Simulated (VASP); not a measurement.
# AlNi3 (Fm-3m) in VASP: notebook

The runs below take AlNi3 through single point, with LDA.

Program: VASP 6.6.1. These are calculated values, not measurements. Logs are shortened: lines on timing, memory, paths and dates and some standing lists are left out, and cuts for length are marked.

## (1) The cell of the first run

The structure is cubic, space group Fm-3m (No. 225). Conventional cell: a = 5.849 Å, b = 5.849 Å, c = 5.849 Å, α = 90.00°, β = 90.00°, γ = 90.00°. Within 3.3 Å of Al (site symmetry m-3m) lie 14 Ni at 2.53 to 2.92 Å. Ni (site symmetry -43m) has 4 Al at 2.53 Å and 10 Ni at 2.53 to 2.92 Å within 3.3 Å. Ni (site symmetry m-3m) has 8 Ni at 2.53 Å and 6 Al at 2.92 Å within 3.3 Å.

## (2) Single point, LDA, collinear spin, ferromagnetic start (12.51 Å³/atom)

The input, INCAR:

```
PREC     = Accurate       # precision mode
ENCUT    = 520            # plane-wave cutoff, eV
EDIFF    = 1E-6           # SCF threshold, eV
ISMEAR   = 0              # smearing method
SIGMA    = 0.15           # smearing width, eV
LREAL    = False          # projectors in reciprocal space
LASPH    = True           # aspherical terms in the spheres
NELM     = 150            # most SCF steps
ALGO     = Normal         # electronic algorithm
ISIF     = 2              # what is computed and relaxed
LWAVE    = False          # write WAVECAR
LCHARG   = True           # write CHGCAR
ISPIN    = 2              # spin polarisation
MAGMOM   = 0 0.25 0.25 0.25 # initial moments
LORBIT   = 11             # projections on sites
NUPDOWN  = 0.75           # fixed moment
LMAXMIX  = 4              # l up to which the mixer works
LELF     = True           # ELF
LVHAR    = True         
NBANDS   = 28             # bands
```

The input, KPOINTS:

```
regular mesh
0
Gamma
  14 14 14
```

The input, POSCAR:

```
AlNi3
1.0
    0.0000000000      2.9247193341      2.9247193341
    2.9247193341      0.0000000000      2.9247193341
    2.9247193341      2.9247193341      0.0000000000
Al Ni
1 3
Direct
    0.5000000000      0.5000000000      0.5000000000
    0.2500000000      0.2500000000      0.2500000000
    0.0000000000      0.0000000000      0.0000000000
    0.7500000000      0.7500000000      0.7500000000
```

Potentials or basis: VASP PAW LDA potentials, release 64 (Al, Ni).

Command:

```bash
$ cat potpaw_LDA.64/Al/POTCAR potpaw_LDA.64/Ni/POTCAR > POTCAR
$ mpirun -np 1 vasp_std > vasp.out
```

OUTCAR:

```text
PREC = Accurate
   ENCUT = 520
   EDIFF = 1E-6
   ISMEAR = 0
   LREAL = False
   LASPH = True
   NELM = 150
   ISIF = 2
   ISPIN = 2
   LORBIT = 11
   NUPDOWN = 0.75

 ion  position               nearest neighbor table
   1  0.500  0.500  0.500-   2 2.53   2 2.53   2 2.53   4 2.53   4 2.53   4 2.53   4 2.53   2 2.53
                             3 2.92   3 2.92   3 2.92   3 2.92   3 2.92   3 2.92
   2  0.250  0.250  0.250-   3 2.53   3 2.53   3 2.53   1 2.53   1 2.53   1 2.53   3 2.53   1 2.53
                             4 2.92   4 2.92   4 2.92   4 2.92   4 2.92   4 2.92
   3  0.000  0.000  0.000-   4 2.53   4 2.53   4 2.53   2 2.53   2 2.53   2 2.53   4 2.53   2 2.53
                             1 2.92   1 2.92   1 2.92   1 2.92   1 2.92   1 2.92
   4  0.750  0.750  0.750-   1 2.53   1 2.53   1 2.53   3 2.53   3 2.53   3 2.53   3 2.53   1 2.53
                             2 2.92   2 2.92   2 2.92   2 2.92   2 2.92   2 2.92

  LATTYP: Found a face centered cubic cell.
 ALAT       =     5.8494386682

  Lattice vectors:

 A1 = (   0.0000000000,   2.9247193341,   2.9247193341)
 A2 = (   2.9247193341,   0.0000000000,   2.9247193341)
 A3 = (   2.9247193341,   2.9247193341,   0.0000000000)

Analysis of symmetry for initial positions (statically):
=====================================================================
 Subroutine PRICEL returns:
 Original cell was already a primitive cell.

 Routine SETGRP: Setting up the symmetry group for a
 face centered cubic supercell.

 Subroutine GETGRP returns: Found 48 space group operations
 (whereof 48 operations were pure point group operations)
 out of a pool of 48 trial point group operations.

The static configuration has the point symmetry O_h .

Analysis of symmetry for dynamics (positions and initial velocities):
=====================================================================
 Subroutine PRICEL returns:
 Original cell was already a primitive cell.

 Routine SETGRP: Setting up the symmetry group for a
 face centered cubic supercell.

 Subroutine GETGRP returns: Found 48 space group operations
 (whereof 48 operations were pure point group operations)
 out of a pool of 48 trial point group operations.

The dynamic configuration has the point symmetry O_h .

Analysis of structural, dynamic, and magnetic symmetry:
=====================================================================
 Subroutine PRICEL returns:
 Original cell was already a primitive cell.

 Routine SETGRP: Setting up the symmetry group for a
 face centered cubic supercell.

 Subroutine GETGRP returns: Found 48 space group operations
 (whereof 48 operations were pure point group operations)
 out of a pool of 48 trial point group operations.

The overall configuration has the point symmetry O_h .

 Subroutine INISYM returns: Found 48 space group operations
 (whereof 48 operations are pure point group operations),
 and found     1 'primitive' translations

----------------------------------------------------------------------------------------

                                     Primitive cell

  volume of cell :      50.0360

  direct lattice vectors                    reciprocal lattice vectors
     0.000000000  2.924719334  2.924719334    -0.170956575  0.170956575  0.170956575
     2.924719334  0.000000000  2.924719334     0.170956575 -0.170956575  0.170956575
     2.924719334  2.924719334  0.000000000     0.170956575  0.170956575 -0.170956575

  length of vectors
     4.136177748  4.136177748  4.136177748     0.296105474  0.296105474  0.296105474

  position of ions in fractional coordinates (direct lattice)
     0.500000000  0.500000000  0.500000000
     0.250000000  0.250000000  0.250000000
     0.000000000  0.000000000  0.000000000
     0.750000000  0.750000000  0.750000000

  ion indices of the primitive-cell ions
   primitive index   ion index
                 1           1
                 2           2
                 3           3
                 4           4

----------------------------------------------------------------------------------------

 KPOINTS: regular mesh

Automatic generation of k-mesh.
 Grid dimensions read from file:
 generate k-points for:   14   14   14

 Generating k-lattice:

  Cartesian coordinates                     Fractional coordinates (reciprocal lattice)
    -0.012211184  0.012211184  0.012211184     0.071428571  0.000000000  0.000000000
     0.012211184 -0.012211184  0.012211184     0.000000000  0.071428571  0.000000000
     0.012211184  0.012211184 -0.012211184     0.000000000  0.000000000  0.071428571

  Length of vectors
     0.021150391  0.021150391  0.021150391

  Shift w.r.t. Gamma in fractional coordinates (k-lattice)
     0.000000000  0.000000000  0.000000000

 Subroutine IBZKPT returns following result:
 ===========================================

 Found    104 irreducible k-points:

 Following reciprocal coordinates:
            Coordinates               Weight
  0.000000  0.000000  0.000000      1.000000
  0.071429  0.000000  0.000000      8.000000
  0.142857  0.000000  0.000000      8.000000
  0.214286  0.000000  0.000000      8.000000
  0.285714  0.000000  0.000000      8.000000
  0.357143  0.000000  0.000000      8.000000
[... 16 lines left out ...]
  0.214286  0.142857  0.000000     24.000000
  0.285714  0.142857  0.000000     24.000000
 [... further k-points ...]
   k-points           NKPTS =    104   k-points in BZ     NKDIM =    104   number of bands    NBANDS=     28
   number of dos      NEDOS =    301   number of ions     NIONS =      4
   total plane-waves  NPLWV =  32768
   dimension x,y,z NGX =    32 NGY =   32 NGZ =   32
   dimension x,y,z NGXF=    64 NGYF=   64 NGZF=   64
   ions per type =               1   3
   NGX,Y,Z   is equivalent  to a cutoff of  12.86, 12.86, 12.86 a.u.
   NGXF,Y,Z  is equivalent  to a cutoff of  25.72, 25.72, 25.72 a.u.
 SYSTEM =  unknown system
   PREC   = accura    normal or accurate (medium, high low for compatibility)
   ISTART =      0    job   : 0-new  1-cont  2-samecut
   ICHARG =      2    charge: 1-file 2-atom 10-const
   ISPIN  =      2    spin polarized calculation?
   LNONCOLLINEAR =      F non collinear calculations
   LSORBIT =      F    spin-orbit coupling
   LASPH  =      T    aspherical Exc in radial PAW
   ENCUT  =  520.0 eV  38.22 Ry    6.18 a.u.   7.69  7.69  7.69*2*pi/ulx,y,z
   NELM   =    150;   NELMIN=  2; NELMDL= -5     # of ELM steps
   EDIFF  = 0.1E-05   stopping-criterion for ELM
   LREAL  =      F    real-space projection
   EDIFFG = 0.1E-04   stopping-criterion for IOM
   NSW    =      0    number of steps for IOM
   IBRION =     -1    ionic relax: 0-MD 1-quasi-New 2-CG
   NFREE  =      0    steps in history (QN), initial steepest desc. (CG)
   ISIF   =      2    stress and relaxation
   ISYM   =      2    0-nonsym 1-usesym 2-fastsym
   POTIM  = 0.5000    time-step for ionic-motion
   TEBEG  =    0.0;   TEEND  =   0.0 temperature during run
   PSTRESS=    0.0 pullay stress
   NELECT =      33.0000    total number of electrons
   NUPDOWN=       0.7500    fix difference up-down
   EMIN   =  10.00;   EMAX   =-10.00  energy-range for DOS
   EFERMI =   0.00;   METHOD = LEGACY
   ISMEAR =     0;   SIGMA  =   0.15  broadening in eV -4-tet -1-fermi 0-gaus
   EFERMI_NEDOS =   21; number of points for ismear=-14 and -15
   IALGO  =     38    algorithm
   IMIX   =      4    mixing-type and parameters
     AMIX     =   0.40;   BMIX     =  1.00
     AMIX_MAG =   1.60;   BMIX_MAG =  1.00
  volume/ion in A,a.u.               =      12.51        84.41
  Fermi-wavevector in a.u.,A,eV,Ry     =   1.425012  2.692883 27.628808  2.030660
  Thomas-Fermi vector in A             =   2.545442
   LORBIT       =     11    0 simple, 1 ext, 2 COOP (PROOUT), +10 PAW based schemes
   GGA     = CA    functional components
   LHFCALC =     F    Hartree Fock is set to
   AEXX    =    0.0000 exact exchange contribution
   IVDW    =     0    specifies the selected vdW correction
   LEPSILON=     F    determine dielectric tensor
   LRPA    =     F    only Hartree local field effects (RPA)
 spin polarized calculation
 Gauss-broadening in eV      SIGMA  =   0.15
  energy-cutoff  :      520.00
  volume of cell :       50.04
 maximum number of plane-waves:      1363
   NGX = 15   NGY = 15   NGZ = 15

 number of electron      32.9999999 magnetization       0.7500000

 Free energy of the ion-electron system (eV)
  ---------------------------------------------------
  ext. energy  EPLUGINS =         0.00000000
  ---------------------------------------------------
  free energy    TOTEN  =       -24.91068498 eV

  energy without entropy =      -24.86680521  energy(sigma->0) =      -24.88874509

 E-fermi :   7.8720     XC(G=0): -12.4355

 val. band max:        8.1181147710   @ k =   0.4286   0.1429   0.0714
 cond. band min:       7.8780361767   @ k =  -0.3571   0.4286   0.1429
 fundamental gap:     -0.2400785942
 Fermi energy:         8.1202868927

 spin component 1

 k-point     1 :       0.0000    0.0000    0.0000
  band No.  band energies     occupation
      1      -1.3171      1.00000
      2       4.9090      1.00000
      3       4.9090      1.00000
      4       4.9653      1.00000
      5       4.9653      1.00000
      6       4.9653      1.00000
[... 733 lines left out ...]
     27      20.6889      0.00000
     28      20.9314      0.00000

 [... further k-points ...]

 spin component 2

 k-point     1 :       0.0000    0.0000    0.0000
  band No.  band energies     occupation
      1      -1.2876      1.00000
      2       5.0722      1.00000
      3       5.0722      1.00000
      4       5.1011      1.00000
      5       5.1011      1.00000
      6       5.1011      1.00000
[... 733 lines left out ...]
     27      20.7470      0.00000
     28      20.9910      0.00000

 [... further k-points ...]

------------------------ aborting loop because EDIFF is reached ----------------------------------------

  FORCE on cell =-STRESS in cart. coord.  units (eV):
  Direction    XX          YY          ZZ          XY          YZ          ZX
  --------------------------------------------------------------------------------------
  -------------------------------------------------------------------------------------
  Total       -7.4826100     -7.4826100     -7.4826100      0.0000000      0.0000000     -0.0000000
  in kB     -239.5968536   -239.5968536   -239.5968536      0.0000000      0.0000000     -0.0000000
  external PRESSURE =    -239.5968536 kB  Pullay stress =       0.0000000 kB

 VOLUME and BASIS-vectors are now :
 -----------------------------------------------------------------------------
  energy-cutoff  :      520.00
  volume of cell :       50.04
      direct lattice vectors                 reciprocal lattice vectors
     0.000000000  2.924719334  2.924719334    -0.170956575  0.170956575  0.170956575
     2.924719334  0.000000000  2.924719334     0.170956575 -0.170956575  0.170956575
     2.924719334  2.924719334  0.000000000     0.170956575  0.170956575 -0.170956575

 POSITION                                       TOTAL-FORCE (eV/Angst)
 -----------------------------------------------------------------------------------
      2.92472      2.92472      2.92472         0.000000      0.000000     -0.000000
      1.46236      1.46236      1.46236        -0.000000     -0.000000      0.000000
      0.00000      0.00000      0.00000        -0.000000      0.000000     -0.000000
      4.38708      4.38708      4.38708         0.000000      0.000000      0.000000
 -----------------------------------------------------------------------------------
    total drift:                               -0.000000     -0.000000      0.000000

  FREE ENERGIE OF THE ION-ELECTRON SYSTEM (eV)
  ---------------------------------------------------
  free  energy   TOTEN  =       -24.9106849762 eV

  energy  without entropy=      -24.8668052131  energy(sigma->0) =      -24.88874509

 total charge

# of ion       s       p       d       tot
------------------------------------------
    1        0.398   0.367   0.000   0.766
    2        0.441   0.424   8.400   9.266
    3        0.444   0.408   8.354   9.205
    4        0.441   0.424   8.400   9.266
--------------------------------------------------
tot          1.725   1.624  25.153  28.503

 magnetization (x)

# of ion       s       p       d       tot
------------------------------------------
    1       -0.000   0.003   0.000   0.003
    2        0.004   0.003   0.202   0.209
    3        0.003   0.003   0.308   0.314
    4        0.004   0.003   0.202   0.209
--------------------------------------------------
tot          0.011   0.014   0.712   0.736
```

It took 3 min on 1 thread of AMD EPYC 9R45 (Zen 5), shared host; peak memory 0.28 GiB.

What came out:

| Quantity | Value |
| --- | --- |
| Free energy | -24.9107 eV |
| Pressure | -24.0 GPa |
| Net moment | 0.75 μB per cell |
| Site moments | Al +0.00; Ni +0.21, +0.31 (each value once) μB |
| Valence electrons inside the program's atomic spheres | Al 0.77; Ni 9.27, 9.21 (each value once) |

Caveat: the cell stands under tension; the total moment is fixed, so each spin has its own Fermi level and the state may be an excited one.

## (3) Single point, LDA, collinear spin, ferromagnetic start (12.51 Å³/atom)

The input, INCAR:

```
SYSTEM = AlNi3
PREC = Accurate
ENCUT = 520
EDIFF = 1E-6
ISMEAR = 0
SIGMA = 0.15
LREAL = .False.
LASPH = .True.
NELM = 150
ALGO = Normal
ISIF = 2
LWAVE = .False.
LCHARG = .False.
ISPIN = 2
MAGMOM = 0 1 1 1
LORBIT = 11
NUPDOWN = 3.0
LMAXMIX = 4
GGA = CA
NBANDS = 28
```

The input, KPOINTS:

```
regular mesh
0
Gamma
  14 14 14
  0 0 0
```

POSCAR is that of step 2.

Potentials or basis: VASP PAW LDA potentials, release 64 (Al, Ni).

Command:

```bash
$ cat potpaw_LDA.64/Al/POTCAR potpaw_LDA.64/Ni/POTCAR > POTCAR
$ mpirun -np 1 vasp_std > vasp.out
```

It took 2.7 min on 1 thread of AMD EPYC 9R45 (Zen 5), shared host; peak memory 0.28 GiB.

Results (log left out):

- Free energy: -24.0157 eV
- Pressure: -19.3 GPa
- Net moment: 3.00 μB per cell
- Site moments: Al +0.05; Ni +0.86, +1.00 (each value once) μB
- Valence electrons inside the program's atomic spheres: Al 0.78; Ni 9.24, 9.16 (each value once)

Caveat: the cell stands under tension; the total moment is fixed, so each spin has its own Fermi level and the state may be an excited one.

(Continued in part 2 of 2.)
